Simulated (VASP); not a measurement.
# Hf16SiO32 (a cell with a defect) in VASP: further runs, part 2 of 3

VASP 6.6.1. The steps go on from the part before.

## (3) Single point, PBE, collinear spin

INCAR

```
PREC = Accurate ; ENCUT = 520
EDIFF = 1E-6 ; ISMEAR = 0
SIGMA = 0.05 ; LREAL = Auto
LASPH = T ; NELM = 150
ALGO = Normal ; ISIF = 2
LWAVE = F ; LCHARG = F
ISPIN = 2 ; MAGMOM = 0 0 0 0 0 0 0 0 0 0 0 0 0 0 0 0 0 0.5 0 0 0 0 0 0 0 0 0 0 0 0 0 0.5 0 0.5 0 0 0 0 0 0 0 0 0 0 0 0 0 0 0.5
LORBIT = 11 ; LMAXMIX = 4
GGA = PE ; NBANDS = 212
LUSENCCL = F
```

KPOINTS

```
Automatic mesh
0
Gamma
  2 2 2
```

POSCAR

```
Hf16SiO32
1.0
   -5.2194630000      5.0047640000      5.0326850000
    5.2194630000     -5.0047640000      5.0326850000
    5.2194630000      5.0047640000     -5.0326850000
Hf O Si
16 32 1
Direct
    0.2688782879      0.1463347392      0.1499219157
    0.7609318860      0.6326770429      0.1629227863
    0.7438509180      0.1402451060      0.6560751523
    0.2531196253      0.6343010230      0.6495151466
    0.0376226191      0.1229844127      0.3626434520
    0.5076048915      0.6065658132      0.3704206325
    0.5052646416      0.1026157534      0.8682983926
    0.0083538512      0.6003450957      0.8705492727
    0.9951227303      0.3955396875      0.1345265621
    0.4687486925      0.8813349075      0.1278362662
    0.4960013170      0.3966167969      0.6373935467
    0.9817622642      0.8688922151      0.6324785437
    0.7448496012      0.3471736233      0.3509012787
    0.2346358674      0.8520719444      0.3476732229
    0.2448572570      0.3538357664      0.8545213120
    0.7380575837      0.8552653911      0.8637582538
    0.2255458330      0.3678806152      0.2276721258
    0.7465283495      0.9085200193      0.1973789406
    0.7260618399      0.3745121753      0.7341310907
    0.2237262364      0.8670054927      0.7269013531
    0.9923756395      0.0109027413      0.0991591252
    0.4774086764      0.4947562789      0.1045630099
    0.4716359213     -0.0097373648      0.6008573485
    0.9777202318      0.4875627597      0.6099357145
    0.4769390643      0.1158697487      0.0965016120
    0.9700220149      0.6172120868      0.0971427108
    0.9422857039      0.0986106055      0.5629305010
    0.4748855236      0.6190428282      0.6003344026
    0.7245020836      0.3719930662      0.1043297323
    0.2208854239      0.8771819316      0.1037500848
    0.2301607304      0.3744453179      0.6129826325
    0.7366149711      0.8833712115      0.6306976560
    0.2874148639      0.1323125864      0.4033722962
    0.7914783918      0.6052722823      0.4120766868
    0.7679609755      0.1286593578      0.9093705892
    0.2713242667      0.6215304438      0.9035273798
    0.5241991308      0.3770041573      0.3940382348
    0.0255940937      0.8768177869      0.3916128064
    0.0172211969      0.3571543511      0.8866609696
    0.5117996990      0.8620455817      0.8879905900
    0.6270150329      0.1316604642      0.3986510061
    0.1392726676      0.6236654578      0.4008753503
    0.1500130187      0.1211757116      0.8889747768
    0.6450203338      0.6206743555      0.9057029893
    0.9191776976      0.2652709227      0.2847386845
    0.3398095108      0.7012551048      0.2441389732
    0.3976675903      0.2459494777      0.7711294090
    0.8906160798      0.7380014169      0.7766375517
    0.7342656122      0.8972563708      0.3828830981
```

Potentials or basis: VASP PAW PBE potentials, release 64 (Hf_pv, O, Si).

Launch:

```sh
> cat potpaw_PBE.64/Hf_pv/POTCAR potpaw_PBE.64/O/POTCAR potpaw_PBE.64/Si/POTCAR > POTCAR
> mpirun -np 1 vasp_std > vasp.out
```

Run time: 9.8 min. Hardware: 1 × NVIDIA H100 80GB with 1 thread of AMD EPYC 7R13 (Zen 3), shared host; peak memory 2.4 GiB.

Results (log left out):

* Free energy: -485.1839 eV
* Pressure: 10.6 GPa
* Largest force: 0.137 eV/Å
* Band gap on the k mesh: 1.58 eV
* Net moment: 0.00 μB per cell
* Valence electrons inside the program's atomic spheres: Hf 8.48, 8.42, 8.52, 8.45, 8.58, 8.40, 8.46, 8.47, 8.55, 8.50, 8.41, 8.39 (each value once); O 5.11, 5.15, 5.13, 5.12, 5.14, 5.09, 5.10, 5.08 (each value once); Si 1.84

Forces in eV/Å, atoms in the order of the input:
```
Hf   0.047  0.006 -0.059
Hf  -0.061  0.043 -0.056
Hf   0.094  0.021 -0.046
Hf   0.047  0.014 -0.033
Hf  -0.047 -0.039 -0.011
Hf  -0.066 -0.008 -0.120
Hf  -0.037  0.029 -0.044
Hf  -0.041 -0.009 -0.045
Hf   0.052  0.008 -0.063
Hf   0.022 -0.106 -0.009
Hf   0.029  0.000 -0.042
Hf   0.010  0.034 -0.081
Hf   0.020 -0.025 -0.005
Hf  -0.049 -0.019 -0.069
Hf  -0.018  0.018 -0.007
Hf  -0.039 -0.022 -0.022
O   -0.035 -0.023  0.023
O   -0.016 -0.013  0.049
O   -0.050 -0.022  0.013
O   -0.039 -0.012  0.009
O    0.044  0.005  0.011
O    0.036 -0.009  0.030
O    0.029 -0.022  0.044
O    0.044 -0.020  0.029
O    0.005  0.025  0.013
O   -0.004  0.049  0.016
O    0.029  0.043  0.049
O   -0.007  0.045  0.008
O    0.016  0.029  0.026
O   -0.022  0.058  0.029
O   -0.016  0.023  0.020
O   -0.001  0.033  0.017
O    0.030 -0.060 -0.001
O   -0.006 -0.018  0.048
O    0.007 -0.052  0.024
O    0.022 -0.029  0.017
O   -0.008 -0.040  0.009
O   -0.037 -0.036  0.021
O    0.013 -0.033  0.020
O   -0.019 -0.039  0.032
O   -0.048  0.032  0.048
O   -0.048  0.017  0.030
O   -0.016  0.012  0.036
O   -0.026  0.005  0.033
O    0.019  0.015  0.015
O    0.076  0.045  0.032
O    0.043  0.017  0.010
O    0.020  0.024  0.032
Si   0.000  0.007 -0.079
```

Stress tensor (GPa, compression positive):
```
10.38 -3.34 -0.17
-3.34 10.61  0.71
-0.17  0.71 10.76
```

Levels at points of the mesh, in eV from the valence-band top:
Spin up:
```csv
k point,band 176,band 177,band 178,band 179,band 180,band 181
"(0.00, 0.00, 0.00)",-2.67,-1.93,-0.04,1.66,1.95,2.03
"(0.50, 0.00, 0.00)",-2.77,-1.83,-0.08,1.75,1.94,2.02
"(0.00, 0.50, 0.50)",-2.76,-1.80,-0.04,1.68,1.85,2.06
"(0.00, 0.50, 0.00)",-2.80,-1.83,-0.09,1.69,1.93,1.96
"(0.50, 0.00, 0.50)",-2.82,-1.82,-0.10,1.59,1.78,1.96
"(0.50, 0.50, 0.00)",-2.78,-1.85,-0.10,1.73,1.91,2.06
"(0.00, 0.00, 0.50)",-2.80,-1.84,0.00,1.63,1.93,2.04
"(0.50, 0.50, 0.50)",-2.70,-1.79,-0.13,1.58,1.92,1.98
```
Spin down:
```csv
k point,band 174,band 175,band 176,band 177,band 178,band 179,band 180,band 181,band 182,band 183
"(0.00, 0.00, 0.00)",-2.76,-2.71,-2.67,-1.93,-0.04,1.66,1.95,2.03,2.07,2.14
"(0.50, 0.00, 0.00)",-2.88,-2.79,-2.77,-1.83,-0.08,1.75,1.94,2.02,2.10,2.13
"(0.00, 0.50, 0.50)",-2.89,-2.79,-2.76,-1.80,-0.04,1.68,1.85,2.06,2.17,2.28
"(0.00, 0.50, 0.00)",-2.91,-2.88,-2.80,-1.83,-0.09,1.69,1.93,1.96,2.06,2.19
"(0.50, 0.00, 0.50)",-2.90,-2.86,-2.82,-1.82,-0.10,1.59,1.78,1.96,2.10,2.24
"(0.50, 0.50, 0.00)",-2.92,-2.81,-2.78,-1.85,-0.10,1.73,1.91,2.06,2.16,2.22
"(0.00, 0.00, 0.50)",-2.90,-2.86,-2.80,-1.84,0.00,1.63,1.93,2.04,2.11,2.17
"(0.50, 0.50, 0.50)",-2.85,-2.78,-2.70,-1.79,-0.13,1.58,1.92,1.98,2.07,2.14
```

Caveat: the k points lie up to 0.43 Å⁻¹ apart; spin-orbit coupling is left out, which moves the levels of the heavy elements.

## (4) Single point, PBE, collinear spin

INCAR

```
  PREC = Accurate
  ENCUT = 520
  EDIFF = 1E-6
  ISMEAR = 0
  SIGMA = 0.05
  LREAL = Auto
  LASPH = T
  NELM = 150
  ALGO = Normal
  ISIF = 2
  LWAVE = F
  LCHARG = T
  ISPIN = 2
  MAGMOM = 0 0 0 0 0 0 0 0 0 0 0 0 0 0 0 0 0 0.2 0 0 0 0 0 0 0 0 0 0 0 0 0 0.2 0 0.2 0 0 0 0 0 0 0 0 0 0 0 0 0 0 0.2
  LORBIT = 11
  LMAXMIX = 4
  GGA = PE
  LELF = T
  LVHAR = T
  NBANDS = 212
  LUSENCCL = F
```

KPOINTS

```
regular mesh
0
Gamma
  2 2 2
```

POSCAR is that of step 3.

Potentials or basis: VASP PAW PBE potentials, release 64 (Hf_pv, O, Si).

Launch:

```sh
> cat potpaw_PBE.64/Hf_pv/POTCAR potpaw_PBE.64/O/POTCAR potpaw_PBE.64/Si/POTCAR > POTCAR
> mpirun -np 1 vasp_std > vasp.out
```

OUTCAR:

```text
PREC = Accurate
   ENCUT = 520
   EDIFF = 1E-6
   ISMEAR = 0
   LREAL = Auto
   LASPH = T
   NELM = 150
   ISIF = 2
   ISPIN = 2
   LORBIT = 11
   GGA = PE

 ion  position               nearest neighbor table
   1  0.269  0.146  0.150-  43 2.06  17 2.08  21 2.11  25 2.13  30 2.14  37 2.15  33 2.22   5 3.22
                             6 3.33  10 3.38  13 3.40  14 3.52  11 3.54  15 3.59  12 3.75  16 3.78
   2  0.761  0.633  0.163-  29 2.08  44 2.08  22 2.14  26 2.15  38 2.17  34 2.21  18 2.41  49 2.69
                             6 3.34  13 3.39  14 3.39  12 3.40   9 3.43   5 3.58  15 3.69  16 3.72
   3  0.744  0.140  0.656-  19 2.05  23 2.08  41 2.10  39 2.14  32 2.18  35 2.20  27 2.27  49 2.65
                             7 3.27   8 3.34   9 3.46  16 3.52  15 3.59  14 3.64  11 3.65  13 3.67
[... 3467 lines left out ...]
      2.44992      1.35859      3.74306        -0.065583     -0.007753     -0.120094
[... 41 lines left out ...]
      3.25706      4.65069      4.28775         0.020293      0.024081      0.032133
      2.84917      1.10051      6.28401        -0.000150      0.007028     -0.079302
 -----------------------------------------------------------------------------------
    total drift:                                0.000980     -0.005603     -0.016394

  FREE ENERGIE OF THE ION-ELECTRON SYSTEM (eV)
  ---------------------------------------------------
  free  energy   TOTEN  =      -485.1838533719 eV

  energy  without entropy=     -485.1838533719  energy(sigma->0) =     -485.18385337

 total charge

# of ion       s       p       d       tot
------------------------------------------
    1        0.319   6.649   1.511   8.478
    2        0.305   6.595   1.517   8.417
    3        0.318   6.645   1.554   8.517
    4        0.317   6.636   1.495   8.448
    5        0.326   6.677   1.577   8.581
    6        0.303   6.599   1.497   8.400
[... 41 lines left out ...]
   48        1.561   3.542   0.000   5.104
   49        0.799   1.038   0.000   1.837
--------------------------------------------------
tot         55.854 221.075  24.259 301.187

 magnetization (x)

# of ion       s       p       d       tot
------------------------------------------
    1        0.000  -0.000  -0.000  -0.000
    2       -0.000  -0.000  -0.000  -0.000
    3        0.000  -0.000   0.000   0.000
    4       -0.000  -0.000  -0.000  -0.000
    5       -0.000  -0.000  -0.000  -0.000
    6        0.000  -0.000  -0.000  -0.000
[... 41 lines left out ...]
   48        0.000   0.000   0.000   0.000
   49        0.000   0.000   0.000   0.000
--------------------------------------------------
tot          0.000   0.000  -0.000   0.000
```

stdout:

```text
Offloading initialized ...    1 GPUs detected
 POSCAR found type information on POSCAR HfO Si
 POSCAR found :  3 types and      49 ions
 scaLAPACK will be used selectively (only on CPU)
 LDA part: xc-table for (Slater+PW92), standard interpolation
 POSCAR, INCAR and KPOINTS ok, starting setup
 FFT: planning ... GRIDC
 FFT: planning ... GRID_SOFT
 FFT: planning ... GRID
 WAVECAR not read
 entering main loop
```

Wall time 11 min (1 × NVIDIA H100 80GB with 1 thread of AMD EPYC 7R13 (Zen 3), shared host); peak memory 2.4 GiB.

Results:

| Item | Value |
| --- | --- |
| Free energy | -485.1839 eV |
| Pressure | 10.6 GPa |
| Largest force | 0.137 eV/Å |
| Band gap on the k mesh | 1.58 eV |
| Net moment | 0.00 μB per cell |
| Valence electrons inside the program's atomic spheres | Hf 8.48, 8.42, 8.52, 8.45, 8.58, 8.40, 8.46, 8.47, 8.55, 8.50, 8.41, 8.39 (each value once); O 5.11, 5.15, 5.13, 5.12, 5.14, 5.09, 5.10, 5.08 (each value once); Si 1.84 |

Forces on the atoms (eV/Å):
```
Hf   0.047  0.006 -0.059
Hf  -0.061  0.043 -0.056
Hf   0.094  0.021 -0.046
Hf   0.047  0.014 -0.033
Hf  -0.047 -0.039 -0.011
Hf  -0.066 -0.008 -0.120
Hf  -0.037  0.029 -0.044
Hf  -0.041 -0.009 -0.045
Hf   0.052  0.008 -0.063
Hf   0.022 -0.106 -0.009
Hf   0.029  0.000 -0.042
Hf   0.010  0.034 -0.081
Hf   0.020 -0.025 -0.005
Hf  -0.049 -0.019 -0.069
Hf  -0.018  0.017 -0.007
Hf  -0.039 -0.022 -0.022
O   -0.035 -0.023  0.023
O   -0.016 -0.013  0.048
O   -0.050 -0.022  0.013
O   -0.039 -0.012  0.009
O    0.044  0.005  0.011
O    0.036 -0.009  0.030
O    0.029 -0.022  0.044
O    0.044 -0.020  0.029
O    0.005  0.025  0.013
O   -0.004  0.049  0.016
O    0.029  0.043  0.049
O   -0.007  0.044  0.008
O    0.016  0.029  0.026
O   -0.022  0.058  0.029
O   -0.016  0.023  0.020
O   -0.001  0.033  0.017
O    0.030 -0.060 -0.001
O   -0.006 -0.018  0.048
O    0.007 -0.052  0.024
O    0.022 -0.029  0.017
O   -0.008 -0.040  0.009
O   -0.037 -0.036  0.021
O    0.013 -0.033  0.020
O   -0.019 -0.039  0.032
O   -0.048  0.032  0.048
O   -0.048  0.017  0.030
O   -0.016  0.012  0.036
O   -0.026  0.005  0.033
O    0.019  0.015  0.015
O    0.076  0.045  0.032
O    0.043  0.017  0.010
O    0.020  0.024  0.032
Si   0.000  0.007 -0.079
```

Stress tensor (GPa, compression positive):
```
10.38 -3.34 -0.17
-3.34 10.61  0.71
-0.17  0.71 10.76
```

Caveat: the k points lie up to 0.43 Å⁻¹ apart; spin-orbit coupling is left out, which moves the levels of the heavy elements.

(Part 2 of 3 ends here.)
